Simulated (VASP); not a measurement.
# Ga4SnS3 (P4/mmm) in VASP: further runs, part 2 of 2

VASP 6.6.1. Earlier steps stand in the parts before.

## Step 3: Single point, PBE

The input, INCAR:

```
SYSTEM = Ga4SnS3
  ALGO = Normal
  EDIFF = 1E-6
  ENCUT = 500
  GGA = PE
  GGA_COMPAT = .False.
  ISIF = 2
  ISMEAR = 0
  LASPH = .True.
  LCHARG = .True.
  LELF = .True.
  LREAL = .False.
  LVHAR = .True.
  LWAVE = .False.
  NBANDS = 52
  NELM = 120
  PREC = Accurate
  SIGMA = 0.15
```

The input, KPOINTS:

```
k-points
0
Gamma
  3 3 1
  0 0 0
```

The input, POSCAR:

```
Ga4SnS3
1.0
    4.0919407645      0.0000000000      0.0000000000
    0.0000000000      4.0919407645      0.0000000000
    0.0000000000      0.0000000000     10.1204130230
Ga Sn S
4 1 3
Direct
    0.0000000000      0.0000000000      0.2650647236
    0.5000000000      0.5000000000      0.0000000000
    0.0000000000      0.0000000000      0.7349352764
    0.5000000000      0.5000000000      0.5000000000
    0.0000000000      0.0000000000      0.0000000000
    0.5000000000      0.5000000000      0.7350047134
    0.0000000000      0.0000000000      0.5000000000
    0.5000000000      0.5000000000      0.2649952866
```

Potentials or basis: VASP PAW PBE potentials, release 64 (Ga_d, Sn_d, S).

On the command line:

```
cat potpaw_PBE.64/Ga_d/POTCAR potpaw_PBE.64/Sn_d/POTCAR potpaw_PBE.64/S/POTCAR > POTCAR
mpirun -np 1 vasp_std > vasp.out
```

Run time: 32 s. Hardware: 1 thread of Intel Xeon 8481C, shared host; peak memory 0.25 GiB.

It converged, with:

```yaml
Free_energy: -30.2359 eV
Pressure: 0.0 GPa
Largest_force: 0.057 eV/Å
Band_gap_on_the_k_mesh: zero (bands 42 and 43 overlap by 0.77 eV)
```

Forces in eV/Å, atoms in the order of the input:
```
Ga   0.000  0.000 -0.009
Ga   0.000  0.000  0.000
Ga   0.000  0.000  0.009
Ga   0.000  0.000  0.000
Sn   0.000  0.000  0.000
S    0.000  0.000 -0.057
S    0.000  0.000  0.000
S    0.000  0.000  0.057
```

Stress tensor (GPa, compression positive):
```
 0.08  0.00  0.00
 0.00  0.08  0.00
 0.00  0.00 -0.21
```

Levels at points of the mesh, in eV from the Fermi level:
```
           k point  band 39  band 40  band 41  band 42  band 43  band 44  band 45  band 46  band 47  band 48
(0.00, 0.00, 0.00)    -2.48    -2.48    -1.04    -0.30    -0.30     0.27     1.22     3.01     4.33     4.44
```

Caveat: the k points lie up to 0.62 Å⁻¹ apart, too coarse for converged energies and pressures of a metal; spin-orbit coupling is left out, which moves the levels of the heavy elements.

## Step 4: Single point, PBE

This run uses another cell than the first one, of 20.34 Å³/atom.

The input, INCAR:

```
SYSTEM = Ga4SnS3
ALGO = Normal ; EDIFF = 1E-6
ENCUT = 500 ; GGA = PE
GGA_COMPAT = .FALSE. ; ISIF = 2
ISMEAR = 0 ; LASPH = .TRUE.
LCHARG = .FALSE. ; LREAL = .FALSE.
LWAVE = .FALSE. ; NBANDS = 52
NELM = 120 ; PREC = Accurate
SIGMA = 0.1
```

The input, KPOINTS:

```
k-points
0
G
  8 8 4
  0 0 0
```

The input, POSCAR:

```
Ga4SnS3
1.0
    3.9211179583      0.0000000000      0.0000000000
    0.0000000000      3.9211179583      0.0000000000
    0.0000000000      0.0000000000     10.5849318625
Ga Sn S
4 1 3
Direct
    0.0000000000      0.0000000000      0.2642874509
    0.5000000000      0.5000000000      0.0000000000
    0.0000000000      0.0000000000      0.7357125491
    0.5000000000      0.5000000000      0.5000000000
    0.0000000000      0.0000000000      0.0000000000
    0.5000000000      0.5000000000      0.7270610568
    0.0000000000      0.0000000000      0.5000000000
    0.5000000000      0.5000000000      0.2729389432
```

Potentials or basis: VASP PAW PBE potentials, release 64 (Ga_d, Sn_d, S).

On the command line:

```
cat potpaw_PBE.64/Ga_d/POTCAR potpaw_PBE.64/Sn_d/POTCAR potpaw_PBE.64/S/POTCAR > POTCAR
mpirun -np 1 vasp_std > vasp.out
```

OUTCAR:

```text
SYSTEM = Ga4SnS3
   EDIFF = 1E-6
   ENCUT = 500
   GGA = PE
   ISIF = 2
   ISMEAR = 0
   LASPH = .TRUE.
   LREAL = .FALSE.
   NELM = 120
   PREC = Accurate

 ion  position               nearest neighbor table
   1  0.000  0.000  0.264-   7 2.50   8 2.77   8 2.77   8 2.77   8 2.77   5 2.80
   2  0.500  0.500  0.000-   5 2.77   5 2.77   5 2.77   5 2.77
   3  0.000  0.000  0.736-   7 2.50   6 2.77   6 2.77   6 2.77   6 2.77   5 2.80
   4  0.500  0.500  0.500-   6 2.40   8 2.40   7 2.77   7 2.77   7 2.77   7 2.77
   5  0.000  0.000  0.000-   2 2.77   2 2.77   2 2.77   2 2.77   3 2.80   1 2.80
   6  0.500  0.500  0.727-   4 2.40   3 2.77   3 2.77   3 2.77   3 2.77
[... 1536 lines left out ...]
  in kB        0.1207377      0.1207377     -0.2094004      0.0000000      0.0000000      0.0000000
  external PRESSURE =       0.0106917 kB  Pullay stress =       0.0000000 kB

 VOLUME and BASIS-vectors are now :
 -----------------------------------------------------------------------------
  energy-cutoff  :      500.00
  volume of cell :      162.75
      direct lattice vectors                 reciprocal lattice vectors
     3.921117958  0.000000000  0.000000000     0.255029308  0.000000000  0.000000000
     0.000000000  3.921117958  0.000000000     0.000000000  0.255029308  0.000000000
     0.000000000  0.000000000 10.584931862     0.000000000  0.000000000  0.094473919

 POSITION                                       TOTAL-FORCE (eV/Angst)
 -----------------------------------------------------------------------------------
      0.00000      0.00000      2.79746        -0.000000      0.000000     -0.004479
      1.96056      1.96056      0.00000        -0.000000      0.000000      0.000000
      0.00000      0.00000      7.78747        -0.000000      0.000000      0.004479
      1.96056      1.96056      5.29247        -0.000000      0.000000      0.000000
      0.00000      0.00000      0.00000        -0.000000      0.000000      0.000000
      1.96056      1.96056      7.69589         0.000000      0.000000      0.003592
      0.00000      0.00000      5.29247        -0.000000      0.000000      0.000000
      1.96056      1.96056      2.88904        -0.000000     -0.000000     -0.003592
 -----------------------------------------------------------------------------------
    total drift:                                0.000000      0.000000     -0.000000

  FREE ENERGIE OF THE ION-ELECTRON SYSTEM (eV)
  ---------------------------------------------------
  free  energy   TOTEN  =       -29.8805238013 eV

  energy  without entropy=      -29.8707305566  energy(sigma->0) =      -29.87562718
```

stdout:

```text
POSCAR found type information on POSCAR GaSnS
 POSCAR found :  3 types and       8 ions
 scaLAPACK will be used
 LDA part: xc-table for (Slater+PW92), standard interpolation
 POSCAR, INCAR and KPOINTS ok, starting setup
 FFT: planning ... GRIDC
 FFT: planning ... GRID_SOFT
 FFT: planning ... GRID
 WAVECAR not read
 entering main loop
```

Run time: 7.8 min. Hardware: 1 thread of Oxide Virtual Turin-like, shared host; peak memory 0.4 GiB.

What came out:

* Free energy: -29.8805 eV
* Pressure: 0.0 GPa
* Largest force: 0.004 eV/Å
* Band gap on the k mesh: zero (bands 42 and 43 overlap by 4.07 eV)

Forces in eV/Å, atoms in the order of the input:
```
Ga   0.000  0.000 -0.004
Ga   0.000  0.000  0.000
Ga   0.000  0.000  0.004
Ga   0.000  0.000  0.000
Sn   0.000  0.000  0.000
S    0.000  0.000  0.004
S    0.000  0.000  0.000
S    0.000  0.000 -0.004
```

Caveat: spin-orbit coupling is left out, which moves the levels of the heavy elements.

## Step 5: Summary

| cell | k mesh | smearing | gap on the mesh (eV) | pressure (GPa) | largest force (eV/Å) |
| --- | --- | --- | --- | --- | --- |
| a = 4.092, b = 4.092, c = 10.120 Å, 8 atoms, atomic positions A | 4 × 4 × 2 | gaussian 0.1 eV | none | -0.4 | 0.24 |
| a = 4.092, b = 4.092, c = 10.120 Å, 8 atoms, atomic positions A | 3 × 3 × 1 | gaussian 0.15 eV | none | 0.0 | 0.06 |
| a = 3.921, b = 3.921, c = 10.585 Å, 8 atoms, atomic positions B | 8 × 8 × 4 | gaussian 0.1 eV | none | 0.0 | - |

Alike in all rows: task single point; level PBE; potentials or basis VASP PAW PBE potentials, release 64 (Ga_d, Sn_d, S); no spin polarisation; cutoff (eV) 500.

Caveats: some runs use coarse meshes; spin-orbit coupling is left out, which moves the levels of the heavy elements.

Total energies depend on the potentials used, so only differences within one code and one set of settings carry meaning.
